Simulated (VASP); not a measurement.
# MgS (I4/mmm) in VASP: a series of runs

MgS is run at these levels: PBEsol; tasks: single point, relaxation of the atoms.

Program: VASP 6.6.1. These are calculated values, not measurements. Logs are shortened: lines on timing, memory, paths and dates and some standing lists are left out, and cuts for length are marked.

### 1 The cell of the first run

The structure is tetragonal, space group I4/mmm (No. 139). The conventional cell has a = 3.628 Å, b = 3.628 Å, c = 5.211 Å, α = 90.00°, β = 90.00°, γ = 90.00°. Within 3.4 Å of Mg (site symmetry 4/mmm) lie 6 S at 2.57 to 2.61 Å. S (site symmetry 4/mmm) has 6 Mg at 2.57 to 2.61 Å within 3.4 Å.

### 2 Single point, PBEsol (strained cell)

INCAR reads:

```
  PREC = Accurate
  ENCUT = 600
  EDIFF = 1E-6
  ISMEAR = 0
  SIGMA = 0.02
  LREAL = F
  LASPH = T
  NELM = 120
  ALGO = Normal
  ISIF = 2
  LWAVE = F
  LCHARG = F
  GGA = PS
  NBANDS = 11
  GGA_COMPAT = F
```

KPOINTS reads:

```
regular mesh
0
Gamma
  6 6 6
```

POSCAR reads:

```
MgS
1.0
    0.0000000000      2.5653969554      2.6055868839
    2.5653969554      0.0000000000      2.6055868839
    2.5653969554      2.5653969554      0.0000000000
Mg S
1 1
Direct
    0.0000000000      0.0000000000      0.0000000000
    0.5000000000      0.5000000000      0.5000000000
```

Potentials or basis: VASP PAW PBE potentials, release 64 (Mg, S).

The run is started by

```
cat potpaw_PBE.64/Mg/POTCAR potpaw_PBE.64/S/POTCAR > POTCAR
mpirun -np 1 vasp_std > vasp.out
```

OUTCAR:

```text
PREC = Accurate
   ENCUT = 600
   EDIFF = 1E-6
   ISMEAR = 0
   LREAL = F
   LASPH = T
   NELM = 120
   ISIF = 2
   GGA = PS

 ion  position               nearest neighbor table
   1  0.000  0.000  0.000-   2 2.57   2 2.57   2 2.57   2 2.57   2 2.61   2 2.61
   2  0.500  0.500  0.500-   1 2.57   1 2.57   1 2.57   1 2.57   1 2.61   1 2.61

  LATTYP: Found a body centered tetragonal cell.
 ALAT       =     3.6280191672
 C/A-ratio  =     1.4363688635

  Lattice vectors:

 A1 = (  -2.5653969554,   0.0000000000,   2.6055868839)
 A2 = (   2.5653969554,   0.0000000000,   2.6055868839)
 A3 = (   0.0000000000,   2.5653969554,  -2.6055868839)

Analysis of symmetry for initial positions (statically):
=====================================================================
 Subroutine PRICEL returns:
 Original cell was already a primitive cell.

 Routine SETGRP: Setting up the symmetry group for a
 body centered tetragonal supercell.

 Subroutine GETGRP returns: Found 16 space group operations
 (whereof 16 operations were pure point group operations)
 out of a pool of 16 trial point group operations.

The static configuration has the point symmetry D_4h.

Analysis of symmetry for dynamics (positions and initial velocities):
=====================================================================
 Subroutine PRICEL returns:
 Original cell was already a primitive cell.

 Routine SETGRP: Setting up the symmetry group for a
 body centered tetragonal supercell.

 Subroutine GETGRP returns: Found 16 space group operations
 (whereof 16 operations were pure point group operations)
 out of a pool of 16 trial point group operations.

The dynamic configuration has the point symmetry D_4h.

 Subroutine INISYM returns: Found 16 space group operations
 (whereof 16 operations are pure point group operations),
 and found     1 'primitive' translations

----------------------------------------------------------------------------------------

                                     Primitive cell

  volume of cell :      34.2961

  direct lattice vectors                    reciprocal lattice vectors
     0.000000000  2.565396955  2.605586884    -0.194901611  0.194901611  0.191895347
     2.565396955  0.000000000  2.605586884     0.194901611 -0.194901611  0.191895347
     2.565396955  2.565396955  0.000000000     0.194901611  0.194901611 -0.191895347

  length of vectors
     3.656548174  3.656548174  3.628019167     0.335852796  0.335852796  0.335852796

  position of ions in fractional coordinates (direct lattice)
[... 88 lines left out ...]
   TEBEG  =    0.0;   TEEND  =   0.0 temperature during run
   PSTRESS=    0.0 pullay stress
   NELECT =       8.0000    total number of electrons
   NUPDOWN=      -1.0000    fix difference up-down
   EMIN   =  10.00;   EMAX   =-10.00  energy-range for DOS
   EFERMI =   0.00;   METHOD = LEGACY
   ISMEAR =     0;   SIGMA  =   0.02  broadening in eV -4-tet -1-fermi 0-gaus
   EFERMI_NEDOS =   21; number of points for ismear=-14 and -15
   IALGO  =     38    algorithm
   IMIX   =      4    mixing-type and parameters
     AMIX     =   0.40;   BMIX     =  1.00
     AMIX_MAG =   1.60;   BMIX_MAG =  1.00
  volume/ion in A,a.u.               =      17.15       115.72
  Fermi-wavevector in a.u.,A,eV,Ry     =   1.007759  1.904388 13.817774  1.015578
  Thomas-Fermi vector in A             =   2.140584
   LORBIT       =      0    0 simple, 1 ext, 2 COOP (PROOUT), +10 PAW based schemes
   GGA     = PS    functional components
   LHFCALC =     F    Hartree Fock is set to
   AEXX    =    0.0000 exact exchange contribution
   IVDW    =     0    specifies the selected vdW correction
   LEPSILON=     F    determine dielectric tensor
   LRPA    =     F    only Hartree local field effects (RPA)
 non-spin polarized calculation
 Gauss-broadening in eV      SIGMA  =   0.02
  energy-cutoff  :      600.00
  volume of cell :       34.30
 maximum number of plane-waves:      1163
 NGX is ok and might be reduce to    30

 number of electron       8.0000000 magnetization

 Free energy of the ion-electron system (eV)
  ---------------------------------------------------
  ext. energy  EPLUGINS =         0.00000000
  ---------------------------------------------------
  free energy    TOTEN  =        -9.06911449 eV

  energy without entropy =       -9.06911449  energy(sigma->0) =       -9.06911449

 E-fermi :   4.0708     XC(G=0):  -9.9460

 val. band max:        3.9617722534   @ k =   0.0000   0.0000   0.0000
 cond. band min:       6.6481234288   @ k =   0.5000   0.0000   0.5000
 fundamental gap:      2.6863511754
 Fermi energy:         4.0708255729

 k-point     1 :       0.0000    0.0000    0.0000
  band No.  band energies     occupation
      1      -8.9206      2.00000
      2       3.8962      2.00000
      3       3.8962      2.00000
      4       3.9618      2.00000
      5       7.7206      0.00000
      6      11.6447      0.00000
      7      11.8086      0.00000
      8      11.8086      0.00000
      9      14.1443      0.00000
     10      14.3667      0.00000
     11      16.2767      0.00000
[... 309 lines left out ...]
 k-point    24 :       0.5000   -0.0000    0.3333
  band No.  band energies     occupation
      1      -7.2286      2.00000
      2      -0.1835      2.00000
      3       1.4691      2.00000
      4       2.3651      2.00000
      5       7.5501      0.00000
      6       9.3855      0.00000
      7      13.9896      0.00000
      8      14.2667      0.00000
      9      16.9063      0.00000
     10      18.7136      0.00000
     11      20.0347      0.00000

 [... further k-points ...]

------------------------ aborting loop because EDIFF is reached ----------------------------------------

  FORCE on cell =-STRESS in cart. coord.  units (eV):
  Direction    XX          YY          ZZ          XY          YZ          ZX
  --------------------------------------------------------------------------------------
  -------------------------------------------------------------------------------------
  Total        0.3506403      0.3506403     -0.0403508      0.0000000      0.0000000     -0.0000000
  in kB       16.3805217     16.3805217     -1.8850292      0.0000000      0.0000000     -0.0000000
  external PRESSURE =      10.2920047 kB  Pullay stress =       0.0000000 kB

 VOLUME and BASIS-vectors are now :
 -----------------------------------------------------------------------------
  energy-cutoff  :      600.00
  volume of cell :       34.30
      direct lattice vectors                 reciprocal lattice vectors
     0.000000000  2.565396955  2.605586884    -0.194901611  0.194901611  0.191895347
     2.565396955  0.000000000  2.605586884     0.194901611 -0.194901611  0.191895347
     2.565396955  2.565396955  0.000000000     0.194901611  0.194901611 -0.191895347

 POSITION                                       TOTAL-FORCE (eV/Angst)
 -----------------------------------------------------------------------------------
      0.00000      0.00000      0.00000         0.000000      0.000000      0.000000
      2.56540      2.56540      2.60559         0.000000     -0.000000     -0.000000
 -----------------------------------------------------------------------------------
    total drift:                               -0.000000     -0.000000      0.000000

  FREE ENERGIE OF THE ION-ELECTRON SYSTEM (eV)
  ---------------------------------------------------
  free  energy   TOTEN  =        -9.0691144907 eV

  energy  without entropy=       -9.0691144907  energy(sigma->0) =       -9.06911449
```

OSZICAR:

```text
N       E                     dE             d eps       ncg     rms          rms(c)
DAV:   1     0.249927724080E+02    0.24993E+02   -0.38922E+03   668   0.671E+02
DAV:   2    -0.777683621031E+01   -0.32770E+02   -0.30690E+02   877   0.108E+02
DAV:   3    -0.942296259191E+01   -0.16461E+01   -0.16429E+01   829   0.251E+01
DAV:   4    -0.943332902210E+01   -0.10366E-01   -0.10366E-01   777   0.240E+00
DAV:   5    -0.943341641686E+01   -0.87395E-04   -0.87394E-04   843   0.225E-01    0.422E+00
DAV:   6    -0.911288256758E+01    0.32053E+00   -0.65936E-01   750   0.320E+00    0.319E+00
DAV:   7    -0.907176803999E+01    0.41115E-01   -0.18283E-01   795   0.183E+00    0.196E+00
DAV:   8    -0.906931858808E+01    0.24495E-02   -0.97745E-03   726   0.573E-01    0.745E-01
DAV:   9    -0.906912218616E+01    0.19640E-03   -0.45329E-04   814   0.121E-01    0.317E-01
DAV:  10    -0.906911511006E+01    0.70761E-05   -0.15487E-04   761   0.553E-02    0.188E-02
DAV:  11    -0.906911449067E+01    0.61940E-06   -0.32744E-06   768   0.973E-03
   1 F= -.90691145E+01 E0= -.90691145E+01  d E =-.639361E-17
```

stdout:

```text
POSCAR found type information on POSCAR MgS
 POSCAR found :  2 types and       2 ions
 scaLAPACK will be used
 -----------------------------------------------------------------------------
|                                                                             |
|                                                                             |
|     You enforced a specific xc type in the INCAR file but a different       |
|     I HOPE YOU KNOW WHAT YOU ARE DOING!                                     |
|                                                                             |
 -----------------------------------------------------------------------------

 LDA part: xc-table for (Slater+PW92), standard interpolation
 POSCAR, INCAR and KPOINTS ok, starting setup
 FFT: planning ... GRIDC
 FFT: planning ... GRID_SOFT
 FFT: planning ... GRID
 WAVECAR not read
 entering main loop
```

Run time: 13 s. Hardware: 1 thread of Intel Xeon 8481C, shared host; peak memory 0.17 GiB.

Results:

```
Free energy            : -9.0691 eV
Pressure               : 1.0 GPa
Band gap on the k mesh : 2.69 eV (least direct gap 3.76 eV)
```

Levels at points of the mesh, in eV from the valence-band top:
```
           k point  band 1  band 2  band 3  band 4  band 5  band 6  band 7  band 8
(0.00, 0.00, 0.00)  -12.88   -0.07   -0.07    0.00    3.76    7.68    7.85    7.85
(0.50, 0.00, 0.00)  -11.49   -5.08   -0.70   -0.65    4.39    6.73    6.90   10.31
(0.50, 0.50, 0.00)  -11.13   -4.46   -1.76   -1.76    2.77    4.15   11.98   12.83
(0.50, 0.00, 0.50)  -11.07   -4.44   -1.90   -1.77    2.69    4.10   12.14   12.86
```

Caveat: the cell differs from its parent crystal (strained cell); the PAW data sets were made with another functional, which shifts forces and pressure a little. A k mesh can miss the band edges.

### 3 Single point, PBEsol (strained cell)

INCAR reads:

```
SYSTEM = MgS
ALGO     = Normal         ! electronic algorithm
EDIFF    = 1E-6           ! SCF threshold, eV
ENCUT    = 600            ! plane-wave cutoff, eV
GGA      = PS             ! functional
GGA_COMPAT= .False.      
ISIF     = 2              ! what is computed and relaxed
ISMEAR   = 0              ! smearing method
LASPH    = .True.         ! aspherical terms in the spheres
LCHARG   = .False.        ! write CHGCAR
LREAL    = .False.        ! projectors in reciprocal space
LWAVE    = .False.        ! write WAVECAR
NBANDS   = 11             ! bands
NELM     = 120            ! most SCF steps
PREC     = Accurate       ! precision mode
SIGMA    = 0.02           ! smearing width, eV
```

KPOINTS reads:

```
k-points
0
Gamma
  6 6 6
  0 0 0
```

POSCAR reads:

```
MgS
1.0
    0.0000000000      2.5653969554      2.6068579163
    2.5653969554      0.0000000000      2.6068579163
    2.5653969554      2.5653969554      0.0000000000
Mg S
1 1
Direct
    0.0000000000      0.0000000000      0.0000000000
    0.5000000000      0.5000000000      0.5000000000
```

Potentials or basis: VASP PAW PBE potentials, release 64 (Mg, S).

The run is started by

```
cat potpaw_PBE.64/Mg/POTCAR potpaw_PBE.64/S/POTCAR > POTCAR
mpirun -np 1 vasp_std > vasp.out
```

OUTCAR:

```text
SYSTEM = MgS
   EDIFF = 1E-6
   ENCUT = 600
   GGA = PS
   ISIF = 2
   ISMEAR = 0
   LASPH = .True.
   LREAL = .False.
   NELM = 120
   PREC = Accurate

 ion  position               nearest neighbor table
   1  0.000  0.000  0.000-   2 2.57   2 2.57   2 2.57   2 2.57   2 2.61   2 2.61
   2  0.500  0.500  0.500-   1 2.57   1 2.57   1 2.57   1 2.57   1 2.61   1 2.61

  LATTYP: Found a body centered tetragonal cell.
 ALAT       =     3.6280191672
 C/A-ratio  =     1.4370695391

  Lattice vectors:

[... 524 lines left out ...]
------------------------ aborting loop because EDIFF is reached ----------------------------------------

  FORCE on cell =-STRESS in cart. coord.  units (eV):
  Direction    XX          YY          ZZ          XY          YZ          ZX
  --------------------------------------------------------------------------------------
  -------------------------------------------------------------------------------------
  Total        0.3469164      0.3469164     -0.0551871      0.0000000     -0.0000000     -0.0000000
  in kB       16.1986514     16.1986514     -2.5768640      0.0000000     -0.0000000     -0.0000000
  external PRESSURE =       9.9401463 kB  Pullay stress =       0.0000000 kB

 VOLUME and BASIS-vectors are now :
 -----------------------------------------------------------------------------
  energy-cutoff  :      600.00
  volume of cell :       34.31
      direct lattice vectors                 reciprocal lattice vectors
     0.000000000  2.565396955  2.606857916    -0.194901611  0.194901611  0.191801784
     2.565396955  0.000000000  2.606857916     0.194901611 -0.194901611  0.191801784
     2.565396955  2.565396955  0.000000000     0.194901611  0.194901611 -0.191801784

 POSITION                                       TOTAL-FORCE (eV/Angst)
 -----------------------------------------------------------------------------------
      0.00000      0.00000      0.00000        -0.000000      0.000000      0.000000
      2.56540      2.56540      2.60686         0.000000     -0.000000     -0.000000
 -----------------------------------------------------------------------------------
    total drift:                               -0.000000     -0.000000      0.000000

  FREE ENERGIE OF THE ION-ELECTRON SYSTEM (eV)
  ---------------------------------------------------
  free  energy   TOTEN  =        -9.0690955582 eV

  energy  without entropy=       -9.0690955582  energy(sigma->0) =       -9.06909556
```

stdout:

```text
POSCAR found type information on POSCAR MgS
 POSCAR found :  2 types and       2 ions
 scaLAPACK will be used
 -----------------------------------------------------------------------------
|                                                                             |
|                                                                             |
|     You enforced a specific xc type in the INCAR file but a different       |
|     I HOPE YOU KNOW WHAT YOU ARE DOING!                                     |
|                                                                             |
 -----------------------------------------------------------------------------

 LDA part: xc-table for (Slater+PW92), standard interpolation
 POSCAR, INCAR and KPOINTS ok, starting setup
 FFT: planning ... GRIDC
 FFT: planning ... GRID_SOFT
 FFT: planning ... GRID
 WAVECAR not read
 entering main loop
```

Run time: 22 s. Hardware: 1 thread of Intel Xeon 8481C, shared host; peak memory 0.17 GiB.

What came out:

```yaml
Free_energy: -9.0691 eV
Pressure: 1.0 GPa
Band_gap_on_the_k_mesh: 2.68 eV (least direct gap 3.75 eV)
```

Stress tensor (GPa, compression positive):
```
 1.62  0.00  0.00
 0.00  1.62  0.00
 0.00  0.00 -0.26
```

Caveat: the cell differs from its parent crystal (strained cell); the PAW data sets were made with another functional, which shifts forces and pressure a little.

### 4 Relaxation of the atoms, PBEsol (strained cell)

INCAR reads:

```
PREC = Accurate
ENCUT = 520
EDIFF = 1E-7
ISMEAR = 0
SIGMA = 0.02
LREAL = False
LASPH = True
NELM = 120
ALGO = Normal
ISIF = 2
LWAVE = False
LCHARG = False
GGA = PS
IBRION = 2
NSW = 60
EDIFFG = -0.002
GGA_COMPAT = False
NELMIN = 4
```

KPOINTS reads:

```
Automatic mesh
0
Gamma
  6 6 6
```

POSCAR is that of step 3.

The run is started by

```
cat potpaw_PBE.64/Mg/POTCAR potpaw_PBE.64/S/POTCAR > POTCAR
mpirun -np 1 vasp_std > vasp.out
```

Run time: 10 s. Hardware: 1 thread of Intel Xeon 8481C, shared host; peak memory 0.16 GiB.

The run converged. Its results:

```
Free energy             : -9.0686 eV
Pressure after relaxing : 1.0 GPa
Band gap on the k mesh  : 2.68 eV (least direct gap 3.75 eV)
```

Stress tensor (GPa, compression positive):
```
 1.61  0.00  0.00
 0.00  1.61  0.00
 0.00  0.00 -0.27
```

Final structure:
```
Mg S
1.0
     0.00000    2.56540    2.60686
     2.56540    0.00000    2.60686
     2.56540    2.56540    0.00000
Mg S
1 1
Direct
  0.00000 0.00000 0.00000
  0.50000 0.50000 0.50000
```

Levels at points of the mesh, in eV from the valence-band top:
```tsv
k point	band 2	band 3	band 4	band 5	band 6	band 7
(0.00, 0.00, 0.00)	-0.07	-0.07	0.00	3.75	7.68	7.85
(0.50, 0.00, 0.00)	-5.08	-0.70	-0.65	4.39	6.73	6.90
(0.50, 0.50, 0.00)	-4.46	-1.76	-1.76	2.77	4.16	11.98
(0.50, 0.00, 0.50)	-4.44	-1.91	-1.77	2.68	4.10	12.14
```

Caveat: the cell differs from its parent crystal (strained cell); the PAW data sets were made with another functional, which shifts forces and pressure a little. A k mesh can miss the band edges.
